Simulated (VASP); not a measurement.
# SnO2 (P2/m) in VASP: single point with LDA

Aim: the single point of SnO2 with LDA.

Program: VASP 6.6.1. These are calculated values, not measurements. Logs are shortened: lines on timing, memory, paths and dates and some standing lists are left out, and cuts for length are marked.

### Step 1. The cell of the first run

The typed cell holds 6 atoms: a = 4.722 Å, b = 4.725 Å, c = 3.190 Å, α = 90.00°, β = 90.00°, γ = 88.57°.

### Step 2. Single point, LDA (strain +0.0250 x Voigt [0, 0, 0, 0, 0, 1])

INCAR

```
SYSTEM = SnO2
PREC = Accurate
ENCUT = 520
EDIFF = 1E-7
ISMEAR = 0
SIGMA = 0.05
LREAL = .False.
LASPH = .True.
NELM = 100
ALGO = Normal
ISIF = 2
LWAVE = .False.
LCHARG = .False.
GGA = CA
NBANDS = 35
```

KPOINTS

```
Automatic mesh
0
Gamma
  6 6 8
  0 0 0
```

POSCAR

```
SnO2
1.0
    4.7212714757      0.0590158934      0.0000000000
    0.0590530811      4.7242464866      0.0000000000
    0.0000000000      0.0000000000      3.1900194031
Sn O
2 4
Direct
    0.5000000000      0.5000000000      0.5000000000
    0.0000000000      0.0000000000      0.0000000000
    0.3055669669      0.3065721211      0.0000000000
    0.8055669669      0.1934278789      0.5000000000
    0.1944330331      0.8065721211      0.5000000000
    0.6944330331      0.6934278789      0.0000000000
```

Potentials or basis: VASP PAW LDA potentials, release 64 (Sn_d, O).

Launch:

```console
cat potpaw_LDA.64/Sn_d/POTCAR potpaw_LDA.64/O/POTCAR > POTCAR
mpirun -np 1 vasp_std > vasp.out
```

OUTCAR:

```text
SYSTEM = SnO2
   PREC = Accurate
   ENCUT = 520
   EDIFF = 1E-7
   ISMEAR = 0
   LREAL = .False.
   LASPH = .True.
   NELM = 100
   ISIF = 2
   GGA = CA

 ion  position               nearest neighbor table
   1  0.500  0.500  0.500-   4 2.02   5 2.02   3 2.06   6 2.06   3 2.06   6 2.06   2 3.66   2 3.66
                             2 3.66   2 3.66   2 3.74   2 3.74   2 3.74   2 3.74
   2  0.000  0.000  0.000-   4 2.04   5 2.04   4 2.04   5 2.04   3 2.07   6 2.07   1 3.66   1 3.66
                             1 3.66   1 3.66   1 3.74   1 3.74   1 3.74   1 3.74
   3  0.306  0.307  0.000-   1 2.06   1 2.06   2 2.07
   4  0.806  0.193  0.500-   1 2.02   2 2.04   2 2.04
   5  0.194  0.807  0.500-   1 2.02   2 2.04   2 2.04
   6  0.694  0.693  0.000-   1 2.06   1 2.06   2 2.07

  LATTYP: Found a simple monoclinic cell.
 ALAT       =     4.7216403106
 B/A-ratio  =     0.6756167758
 C/A-ratio  =     1.0006301292
 COS(beta)  =    -0.0249960944

  Lattice vectors:

 A1 = (   4.7212714757,   0.0590158934,   0.0000000000)
 A2 = (   0.0000000000,   0.0000000000,   3.1900194031)
 A3 = (  -0.0590530811,  -4.7242464866,   0.0000000000)

Analysis of symmetry for initial positions (statically):
=====================================================================
 Subroutine PRICEL returns:
 Original cell was already a primitive cell.

 Routine SETGRP: Setting up the symmetry group for a
 simple monoclinic supercell.

 Subroutine GETGRP returns: Found  4 space group operations
 (whereof  4 operations were pure point group operations)
 out of a pool of  4 trial point group operations.

The static configuration has the point symmetry C_2h.

Analysis of symmetry for dynamics (positions and initial velocities):
=====================================================================
 Subroutine PRICEL returns:
 Original cell was already a primitive cell.

 Routine SETGRP: Setting up the symmetry group for a
 simple monoclinic supercell.

 Subroutine GETGRP returns: Found  4 space group operations
 (whereof  4 operations were pure point group operations)
 out of a pool of  4 trial point group operations.

The dynamic configuration has the point symmetry C_2h.

 Subroutine INISYM returns: Found  4 space group operations
 (whereof  4 operations are pure point group operations),
 and found     1 'primitive' translations

----------------------------------------------------------------------------------------

                                     Primitive cell

  volume of cell :      71.1405

  direct lattice vectors                    reciprocal lattice vectors
     4.721271476  0.059015893  0.000000000     0.211840450 -0.002648006  0.000000000
     0.059053081  4.724246487  0.000000000    -0.002646338  0.211707047  0.000000000
     0.000000000  0.000000000  3.190019403     0.000000000  0.000000000  0.313477717

  length of vectors
     4.721640311  4.724615554  3.190019403     0.211856999  0.211723586  0.313477717

  position of ions in fractional coordinates (direct lattice)
     0.500000000  0.500000000  0.500000000
     0.000000000  0.000000000  0.000000000
     0.305566967  0.306572121  0.000000000
     0.805566967  0.193427879  0.500000000
     0.194433033  0.806572121  0.500000000
     0.694433033  0.693427879  0.000000000

  ion indices of the primitive-cell ions
   primitive index   ion index
                 1           1
                 2           2
                 3           3
                 4           4
                 5           5
                 6           6

----------------------------------------------------------------------------------------

 KPOINTS: Automatic mesh

Automatic generation of k-mesh.
 Grid dimensions read from file:
 generate k-points for:    6    6    8

 Generating k-lattice:

  Cartesian coordinates                     Fractional coordinates (reciprocal lattice)
     0.035306742 -0.000441334  0.000000000     0.166666667  0.000000000  0.000000000
    -0.000441056  0.035284508  0.000000000     0.000000000  0.166666667  0.000000000
     0.000000000  0.000000000  0.039184715     0.000000000  0.000000000  0.125000000

  Length of vectors
     0.035309500  0.035287264  0.039184715

  Shift w.r.t. Gamma in fractional coordinates (k-lattice)
     0.000000000  0.000000000  0.000000000

 Subroutine IBZKPT returns following result:
 ===========================================

 Found    100 irreducible k-points:

 Following reciprocal coordinates:
            Coordinates               Weight
  0.000000  0.000000  0.000000      1.000000
  0.166667  0.000000  0.000000      2.000000
  0.333333 -0.000000  0.000000      2.000000
  0.500000 -0.000000  0.000000      1.000000
  0.000000  0.166667  0.000000      2.000000
  0.166667  0.166667  0.000000      2.000000
[... 16 lines left out ...]
  0.333333 -0.000000  0.125000      4.000000
  0.500000 -0.000000  0.125000      2.000000
 [... further k-points ...]
   k-points           NKPTS =    100   k-points in BZ     NKDIM =    100   number of bands    NBANDS=     35
   number of dos      NEDOS =    301   number of ions     NIONS =      6
   total plane-waves  NPLWV =  31104
   dimension x,y,z NGX =    36 NGY =   36 NGZ =   24
   dimension x,y,z NGXF=    72 NGYF=   72 NGZF=   48
   ions per type =               2   4
   NGX,Y,Z   is equivalent  to a cutoff of  12.68, 12.67, 12.51 a.u.
   NGXF,Y,Z  is equivalent  to a cutoff of  25.35, 25.33, 25.01 a.u.
 SYSTEM =  SnO2
   PREC   = accura    normal or accurate (medium, high low for compatibility)
   ISTART =      0    job   : 0-new  1-cont  2-samecut
   ICHARG =      2    charge: 1-file 2-atom 10-const
   ISPIN  =      1    spin polarized calculation?
   LNONCOLLINEAR =      F non collinear calculations
   LSORBIT =      F    spin-orbit coupling
   LASPH  =      T    aspherical Exc in radial PAW
   ENCUT  =  520.0 eV  38.22 Ry    6.18 a.u.   8.78  8.78  5.93*2*pi/ulx,y,z
   NELM   =    100;   NELMIN=  2; NELMDL= -5     # of ELM steps
   EDIFF  = 0.1E-06   stopping-criterion for ELM
   LREAL  =      F    real-space projection
   EDIFFG = 0.1E-05   stopping-criterion for IOM
   NSW    =      0    number of steps for IOM
   IBRION =     -1    ionic relax: 0-MD 1-quasi-New 2-CG
   NFREE  =      0    steps in history (QN), initial steepest desc. (CG)
   ISIF   =      2    stress and relaxation
   ISYM   =      2    0-nonsym 1-usesym 2-fastsym
   POTIM  = 0.5000    time-step for ionic-motion
   TEBEG  =    0.0;   TEEND  =   0.0 temperature during run
   PSTRESS=    0.0 pullay stress
   NELECT =      52.0000    total number of electrons
   NUPDOWN=      -1.0000    fix difference up-down
   EMIN   =  10.00;   EMAX   =-10.00  energy-range for DOS
   EFERMI =   0.00;   METHOD = LEGACY
   ISMEAR =     0;   SIGMA  =   0.05  broadening in eV -4-tet -1-fermi 0-gaus
   EFERMI_NEDOS =   21; number of points for ismear=-14 and -15
   IALGO  =     38    algorithm
   IMIX   =      4    mixing-type and parameters
     AMIX     =   0.40;   BMIX     =  1.00
     AMIX_MAG =   1.60;   BMIX_MAG =  1.00
  volume/ion in A,a.u.               =      11.86        80.01
  Fermi-wavevector in a.u.,A,eV,Ry     =   1.474700  2.786779 29.589127  2.174739
  Thomas-Fermi vector in A             =   2.589439
   LORBIT       =      0    0 simple, 1 ext, 2 COOP (PROOUT), +10 PAW based schemes
   GGA     = CA    functional components
   LHFCALC =     F    Hartree Fock is set to
   AEXX    =    0.0000 exact exchange contribution
   IVDW    =     0    specifies the selected vdW correction
   LEPSILON=     F    determine dielectric tensor
   LRPA    =     F    only Hartree local field effects (RPA)
 non-spin polarized calculation
 Gauss-broadening in eV      SIGMA  =   0.05
  energy-cutoff  :      520.00
  volume of cell :       71.14
 maximum number of plane-waves:      1946
   NGX = 17   NGY = 17   NGZ = 11

 number of electron      51.9999992 magnetization

 Free energy of the ion-electron system (eV)
  ---------------------------------------------------
  ext. energy  EPLUGINS =         0.00000000
  ---------------------------------------------------
  free energy    TOTEN  =       -42.25070067 eV

  energy without entropy =      -42.25070067  energy(sigma->0) =      -42.25070067

 E-fermi :   6.1682     XC(G=0): -11.8313

 val. band max:        5.9345069154   @ k =   0.0000   0.0000   0.0000
 cond. band min:       7.1302891612   @ k =   0.0000   0.0000   0.0000
 fundamental gap:      1.1957822458
 Fermi energy:         6.1681803986

 k-point     1 :       0.0000    0.0000    0.0000
  band No.  band energies     occupation
      1     -15.1063      2.00000
      2     -14.3047      2.00000
      3     -14.0817      2.00000
      4     -14.0366      2.00000
      5     -13.9421      2.00000
      6     -13.9220      2.00000
[... 27 lines left out ...]
     34      18.1288      0.00000
     35      18.3203      0.00000

 k-point     2 :       0.1667    0.0000    0.0000
  band No.  band energies     occupation
      1     -15.0628      2.00000
      2     -14.3538      2.00000
      3     -14.0798      2.00000
      4     -14.0455      2.00000
      5     -13.9491      2.00000
      6     -13.9394      2.00000
[... 27 lines left out ...]
     34      17.9787      0.00000
     35      18.2810      0.00000

 k-point     3 :       0.3333   -0.0000    0.0000
  band No.  band energies     occupation
      1     -14.9376      2.00000
      2     -14.5135      2.00000
      3     -14.0759      2.00000
      4     -14.0638      2.00000
      5     -13.9728      2.00000
      6     -13.9335      2.00000
[... 27 lines left out ...]
     34      17.9324      0.00000
     35      18.2274      0.00000
[... 723 lines left out ...]
 k-point    23 :       0.3333   -0.0000    0.1250
  band No.  band energies     occupation
      1     -14.8789      2.00000
      2     -14.5035      2.00000
      3     -14.1888      2.00000
      4     -14.1246      2.00000
      5     -13.9796      2.00000
      6     -13.9150      2.00000
[... 27 lines left out ...]
     34      17.9757      0.00000
     35      18.2253      0.00000

 k-point    24 :       0.5000   -0.0000    0.1250
  band No.  band energies     occupation
      1     -14.7221      2.00000
      2     -14.6899      2.00000
      3     -14.1872      2.00000
      4     -14.1300      2.00000
      5     -13.9710      2.00000
      6     -13.9182      2.00000
[... 27 lines left out ...]
     34      18.2484      0.00000
     35      18.2965      0.00000

 [... further k-points ...]

------------------------ aborting loop because EDIFF is reached ----------------------------------------

  FORCE on cell =-STRESS in cart. coord.  units (eV):
  Direction    XX          YY          ZZ          XY          YZ          ZX
  --------------------------------------------------------------------------------------
  -------------------------------------------------------------------------------------
  Total        0.4909402      0.4861386      0.6793562     -2.3272998      0.0000000      0.0000000
  in kB       11.0566154     10.9484759     15.2999908    -52.4138349      0.0000000      0.0000000
  external PRESSURE =      12.4350274 kB  Pullay stress =       0.0000000 kB

 VOLUME and BASIS-vectors are now :
 -----------------------------------------------------------------------------
  energy-cutoff  :      520.00
  volume of cell :       71.14
      direct lattice vectors                 reciprocal lattice vectors
     4.721271476  0.059015893  0.000000000     0.211840450 -0.002648006  0.000000000
     0.059053081  4.724246487  0.000000000    -0.002646338  0.211707047  0.000000000
     0.000000000  0.000000000  3.190019403     0.000000000  0.000000000  0.313477717

 POSITION                                       TOTAL-FORCE (eV/Angst)
 -----------------------------------------------------------------------------------
      2.39016      2.39163      1.59501        -0.000000      0.000000      0.000000
      0.00000      0.00000      0.00000         0.000000      0.000000      0.000000
      1.46077      1.46636      0.00000        -0.066723     -0.069823      0.000000
      3.81472      0.96134      1.59501         0.057936     -0.057130      0.000000
      0.96560      3.82192      1.59501        -0.057936      0.057130     -0.000000
      3.31956      3.31691      0.00000         0.066723      0.069823      0.000000
 -----------------------------------------------------------------------------------
    total drift:                                0.000000      0.000000      0.000000

  FREE ENERGIE OF THE ION-ELECTRON SYSTEM (eV)
  ---------------------------------------------------
  free  energy   TOTEN  =       -42.2507006681 eV

  energy  without entropy=      -42.2507006681  energy(sigma->0) =      -42.25070067
```

Run time: 3.8 min. Hardware: 1 thread of Intel Xeon Platinum 8488C (Sapphire Rapids), shared host; peak memory 0.29 GiB.

What came out:

```
Free energy            : -42.2507 eV
Pressure               : 1.2 GPa
Largest force          : 0.097 eV/Å
Band gap on the k mesh : 1.20 eV
```

Forces in eV/Å, atoms in the order of the input:
```
Sn   0.000  0.000  0.000
Sn   0.000  0.000  0.000
O   -0.067 -0.070  0.000
O    0.058 -0.057  0.000
O   -0.058  0.057  0.000
O    0.067  0.070  0.000
```

Levels at points of the mesh, in eV from the valence-band top:
```csv
k point,band 24,band 25,band 26,band 27,band 28,band 29
"(0.00, 0.00, 0.00)",-0.88,-0.73,0.00,1.20,5.97,6.01
"(0.50, 0.00, 0.00)",-1.14,-0.66,-0.63,4.26,4.45,6.77
"(0.00, 0.50, 0.00)",-1.14,-0.66,-0.64,4.27,4.45,6.78
"(0.50, 0.50, 0.00)",-1.25,-1.06,-0.77,4.65,4.84,7.31
"(0.00, 0.00, 0.50)",-1.66,-1.47,-1.11,6.03,6.13,9.48
"(0.50, 0.00, 0.50)",-1.05,-0.73,-0.71,6.28,6.44,7.72
"(0.00, 0.50, 0.50)",-1.06,-0.72,-0.70,6.28,6.44,7.71
"(0.50, 0.50, 0.50)",-0.99,-0.95,-0.71,4.64,4.82,8.52
```

Caveat: the cell differs from its parent crystal (strain +0.0250 x Voigt [0, 0, 0, 0, 0, 1]); spin-orbit coupling is left out, which moves the levels of the heavy elements.
